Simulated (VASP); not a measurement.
# SiO2 (P4_12_12) in VASP: a series of runs, part 2 of 2

VASP 6.6.1.

## 4. Single point, PBE (z stretched by -3 %, then relaxed in part)

File INCAR:

```
SYSTEM = SiO2
ALGO     = Normal         ! electronic algorithm
EDIFF    = 1E-7           ! SCF threshold, eV
ENCUT    = 520            ! plane-wave cutoff, eV
GGA      = PE             ! functional
ISIF     = 2              ! what is computed and relaxed
ISMEAR   = -1             ! smearing method
LASPH    = .True.         ! aspherical terms in the spheres
LCHARG   = .True.         ! write CHGCAR
LELF     = .True.         ! ELF
LREAL    = .False.        ! projectors in reciprocal space
LVHAR    = .True.       
LWAVE    = .False.        ! write WAVECAR
NBANDS   = 44             ! bands
NELM     = 100            ! most SCF steps
PREC     = Accurate       ! precision mode
SIGMA    = 0.02           ! smearing width, eV
```

File KPOINTS:

```
k-points
0
Gamma
  6 6 5
  0 0 0
```

File POSCAR:

```
SiO2
1.0
    4.9727000000      0.0000000000      0.0000000000
    0.0000000000      4.9727000000      0.0000000000
    0.0000000000      0.0000000000      6.7179290000
Si O
4 8
Direct
    0.3097927935      0.3097927935      0.0000000000
    0.1902072065      0.8097927935      0.2500000000
    0.6902072065      0.6902072065      0.5000000000
    0.8097927935      0.1902072065      0.7500000000
    0.2342549135      0.1237432921      0.1910411892
    0.3762567079      0.7342549135      0.4410411892
    0.7657450865      0.8762567079      0.6910411892
    0.6237432921      0.2657450865      0.9410411892
    0.7342549135      0.3762567079      0.5589588108
    0.8762567079      0.7657450865      0.3089588108
    0.2657450865      0.6237432921      0.0589588108
    0.1237432921      0.2342549135      0.8089588108
```

Launch:

```bash
> cat potpaw_PBE.64/Si/POTCAR potpaw_PBE.64/O/POTCAR > POTCAR
> mpirun -np 1 vasp_std > vasp.out
```

It took 3.6 min on 1 thread of Intel Xeon Platinum 8259CL at 2.50GHz (Skylake/Cascade Lake), shared host; peak memory 0.34 GiB.

The run converged. Its results:

| Item | Value |
| --- | --- |
| Free energy | -94.8254 eV |
| Pressure | 1.8 GPa |
| Largest force | 0.020 eV/Å |
| Band gap on the k mesh | 5.63 eV |

Forces on the atoms (eV/Å):
```
Si   0.014  0.014  0.000
Si  -0.014  0.014  0.000
Si  -0.014 -0.014  0.000
Si   0.014 -0.014  0.000
O    0.009 -0.004  0.006
O    0.004  0.009  0.006
O   -0.009  0.004  0.006
O   -0.004 -0.009  0.006
O    0.009  0.004 -0.006
O    0.004 -0.009 -0.006
O   -0.009 -0.004 -0.006
O   -0.004  0.009 -0.006
```

Stress tensor (GPa, compression positive):
```
1.40 0.00 0.00
0.00 1.40 0.00
0.00 0.00 2.57
```

Levels at points of the mesh, in eV from the valence-band top:
```
           k point  band 29  band 30  band 31  band 32  band 33  band 34  band 35  band 36
(0.00, 0.00, 0.00)    -0.77    -0.41    -0.41     0.00     5.63     8.78     8.78     9.29
(0.50, 0.00, 0.00)    -0.68    -0.68    -0.52    -0.52     7.69     7.69     9.18     9.18
(0.50, 0.50, 0.00)    -0.57    -0.57    -0.50    -0.50     8.64     8.64     8.64     8.64
```

Caveat: the cell differs from its parent crystal (z stretched by -3 %, then relaxed in part).

## 5. Single point, PBE (13.99 Å³/atom)

This run uses another cell than the first one, of 13.99 Å³/atom.

File INCAR:

```
PREC = Accurate
ENCUT = 520
EDIFF = 1E-6
ISMEAR = -1
SIGMA = 0.02
LREAL = F
LASPH = T
NELM = 80
ALGO = Normal
ISIF = 2
LWAVE = F
LCHARG = F
GGA = PE
NBANDS = 44
```

File KPOINTS:

```
regular mesh
0
Gamma
  6 6 5
```

File POSCAR:

```
SiO2
1.0
    4.9393251689      0.0000000000      0.0000000000
    0.0000000000      4.9393251689      0.0000000000
    0.0000000000      0.0000000000      6.8792173914
Si O
4 8
Direct
    0.3084964561      0.3084964561      0.0000000000
    0.1915035439      0.8084964561      0.2500000000
    0.6915035439      0.6915035439      0.5000000000
    0.8084964561      0.1915035439      0.7500000000
    0.2353083430      0.1228478310      0.1879861499
    0.3771521690      0.7353083430      0.4379861499
    0.7646916570      0.8771521690      0.6879861499
    0.6228478310      0.2646916570      0.9379861499
    0.7353083430      0.3771521690      0.5620138501
    0.8771521690      0.7646916570      0.3120138501
    0.2646916570      0.6228478310      0.0620138501
    0.1228478310      0.2353083430      0.8120138501
```

Potentials or basis: VASP PAW PBE potentials, release 64 (Si, O).

Launch:

```bash
> cat potpaw_PBE.64/Si/POTCAR potpaw_PBE.64/O/POTCAR > POTCAR
> mpirun -np 1 vasp_std > vasp.out
```

OUTCAR:

```text
PREC = Accurate
   ENCUT = 520
   EDIFF = 1E-6
   ISMEAR = -1
   LREAL = F
   LASPH = T
   NELM = 80
   ISIF = 2
   GGA = PE

 ion  position               nearest neighbor table
   1  0.308  0.308  0.000-   8 1.62  11 1.62   5 1.63  12 1.63   2 3.06   4 3.06   2 3.06   4 3.06

   2  0.192  0.808  0.250-   5 1.62  10 1.62   6 1.63  11 1.63   1 3.06   3 3.06   1 3.06   3 3.06

   3  0.692  0.692  0.500-   6 1.62   9 1.62   7 1.63  10 1.63   2 3.06   4 3.06   4 3.06   2 3.06

   4  0.808  0.192  0.750-   7 1.62  12 1.62   9 1.63   8 1.63   1 3.06   3 3.06   3 3.06   1 3.06

   5  0.235  0.123  0.188-   2 1.62   1 1.63
   6  0.377  0.735  0.438-   3 1.62   2 1.63
   7  0.765  0.877  0.688-   4 1.62   3 1.63
   8  0.623  0.265  0.938-   1 1.62   4 1.63
   9  0.735  0.377  0.562-   3 1.62   4 1.63
  10  0.877  0.765  0.312-   2 1.62   3 1.63
  11  0.265  0.623  0.062-   1 1.62   2 1.63
  12  0.123  0.235  0.812-   4 1.62   1 1.63

  LATTYP: Found a simple tetragonal cell.
 ALAT       =     4.9393251689
 C/A-ratio  =     1.3927443843

  Lattice vectors:

[... 205 lines left out ...]
 Fermi energy:         0.7431745882

 k-point     1 :       0.0000    0.0000    0.0000
  band No.  band energies     occupation
      1     -19.0792      2.00000
      2     -18.1817      2.00000
      3     -18.1817      2.00000
      4     -17.0561      2.00000
      5     -16.9749      2.00000
      6     -16.9734      2.00000
[... 1117 lines left out ...]
     43      11.5911      0.00000
     44      11.6069      0.00000

 [... further k-points ...]
[... 5 lines left out ...]
  --------------------------------------------------------------------------------------
  -------------------------------------------------------------------------------------
  Total        2.0818946      2.0818946      1.4888071      0.0000000      0.0000000     -0.0000000
  in kB       19.8744472     19.8744472     14.2126394      0.0000000      0.0000000     -0.0000000
  external PRESSURE =      17.9871779 kB  Pullay stress =       0.0000000 kB

 VOLUME and BASIS-vectors are now :
 -----------------------------------------------------------------------------
  energy-cutoff  :      520.00
  volume of cell :      167.83
      direct lattice vectors                 reciprocal lattice vectors
     4.939325169  0.000000000  0.000000000     0.202456807  0.000000000  0.000000000
     0.000000000  4.939325169  0.000000000     0.000000000  0.202456807  0.000000000
     0.000000000  0.000000000  6.879217391     0.000000000  0.000000000  0.145365373

 POSITION                                       TOTAL-FORCE (eV/Angst)
 -----------------------------------------------------------------------------------
      1.52376      1.52376      0.00000         0.010301      0.010301      0.000000
      0.94590      3.99343      1.71980        -0.010301      0.010301     -0.000000
      3.41556      3.41556      3.43961        -0.010301     -0.010301      0.000000
      3.99343      0.94590      5.15941         0.010301     -0.010301     -0.000000
      1.16226      0.60679      1.29320         0.005125      0.005942     -0.001970
      1.86288      3.63193      3.01300        -0.005942      0.005125     -0.001970
      3.77706      4.33254      4.73281        -0.005125     -0.005942     -0.001970
      3.07645      1.30740      6.45261         0.005942     -0.005125     -0.001970
      3.63193      1.86288      3.86622         0.005125     -0.005942      0.001970
      4.33254      3.77706      2.14641        -0.005942     -0.005125      0.001970
      1.30740      3.07645      0.42661        -0.005125      0.005942      0.001970
      0.60679      1.16226      5.58602         0.005942      0.005125      0.001970
 -----------------------------------------------------------------------------------
    total drift:                                0.000000     -0.000000      0.000000

  FREE ENERGIE OF THE ION-ELECTRON SYSTEM (eV)
  ---------------------------------------------------
  free  energy   TOTEN  =       -94.8525298474 eV

  energy  without entropy=      -94.8525298474  energy(sigma->0) =      -94.85252985
```

OSZICAR:

```text
N       E                     dE             d eps       ncg     rms          rms(c)
DAV:   1     0.399661648055E+03    0.39966E+03   -0.33049E+04  2640   0.133E+03
DAV:   2    -0.772632599037E+02   -0.47692E+03   -0.46221E+03  3336   0.312E+02
DAV:   3    -0.107001276037E+03   -0.29738E+02   -0.29596E+02  3264   0.829E+01
DAV:   4    -0.107386350998E+03   -0.38507E+00   -0.38437E+00  3296   0.104E+01
DAV:   5    -0.107393217619E+03   -0.68666E-02   -0.68623E-02  3216   0.135E+00    0.287E+01
DAV:   6    -0.947953552307E+02    0.12598E+02   -0.48611E+01  3084   0.321E+01    0.136E+01
DAV:   7    -0.948369872309E+02   -0.41632E-01   -0.14229E+00  3192   0.504E+00    0.500E+00
DAV:   8    -0.948354862736E+02    0.15010E-02   -0.65614E-02  3220   0.163E+00    0.197E+00
DAV:   9    -0.948503644209E+02   -0.14878E-01   -0.37086E-02  2968   0.118E+00    0.361E-01
DAV:  10    -0.948525602837E+02   -0.21959E-02   -0.44847E-03  3060   0.315E-01    0.120E-01
DAV:  11    -0.948525154868E+02    0.44797E-04   -0.10928E-03  3124   0.172E-01    0.137E-02
DAV:  12    -0.948525270450E+02   -0.11558E-04   -0.33402E-05  3176   0.279E-02    0.170E-02
DAV:  13    -0.948525289478E+02   -0.19028E-05   -0.96848E-06  3000   0.151E-02    0.490E-03
DAV:  14    -0.948525298474E+02   -0.89951E-06   -0.75581E-07  2128   0.491E-03
   1 F= -.94852530E+02 E0= -.94852530E+02  d E =-.107917E-11
```

It took 2.9 min on 1 thread of Intel Xeon Platinum 8259CL at 2.50GHz (Skylake/Cascade Lake), shared host; peak memory 0.34 GiB.

Results:

| Item | Value |
| --- | --- |
| Free energy | -94.8525 eV |
| Pressure | 1.8 GPa |
| Largest force | 0.015 eV/Å |
| Band gap on the k mesh | 5.66 eV |

Forces on the atoms (eV/Å):
```
Si   0.010  0.010  0.000
Si  -0.010  0.010  0.000
Si  -0.010 -0.010  0.000
Si   0.010 -0.010  0.000
O    0.005  0.006 -0.002
O   -0.006  0.005 -0.002
O   -0.005 -0.006 -0.002
O    0.006 -0.005 -0.002
O    0.005 -0.006  0.002
O   -0.006 -0.005  0.002
O   -0.005  0.006  0.002
O    0.006  0.005  0.002
```

Stress tensor (GPa, compression positive):
```
1.99 0.00 0.00
0.00 1.99 0.00
0.00 0.00 1.42
```

Levels at points of the mesh, in eV from the valence-band top:
| k point | band 28 | band 29 | band 30 | band 31 | band 32 | band 33 | band 34 | band 35 | band 36 | band 37 |
| --- | --- | --- | --- | --- | --- | --- | --- | --- | --- | --- |
| (0.00, 0.00, 0.00) | -1.23 | -0.68 | -0.37 | -0.37 | 0.00 | 5.66 | 8.78 | 8.78 | 9.28 | 9.28 |
| (0.50, 0.00, 0.00) | -0.96 | -0.66 | -0.66 | -0.49 | -0.49 | 7.72 | 7.72 | 9.22 | 9.22 | 9.72 |
| (0.50, 0.50, 0.00) | -1.24 | -0.57 | -0.57 | -0.51 | -0.51 | 8.68 | 8.68 | 8.70 | 8.70 | 9.65 |

A k mesh can miss the band edges.

## 6. Overview

```tsv
cell	gap on the mesh (eV)	pressure (GPa)	largest force (eV/Å)
a = 4.871, b = 4.871, c = 6.784 Å, 12 atoms, atomic positions A	5.72	2.8	0.03
a = 4.905, b = 4.905, c = 6.832 Å, 12 atoms, atomic positions B	5.69	2.3	0.02
a = 4.973, b = 4.973, c = 6.718 Å, 12 atoms, atomic positions C	5.63	1.8	0.02
a = 4.939, b = 4.939, c = 6.879 Å, 12 atoms, atomic positions D	5.66	1.8	0.01
```

Alike in all rows: task single point; level PBE; potentials or basis VASP PAW PBE potentials, release 64 (Si, O); no spin polarisation; k mesh 6 × 6 × 5; cutoff (eV) 520; smearing fermi-dirac 0.02 eV.

Total energies depend on the potentials used, so only differences within one code and one set of settings carry meaning.
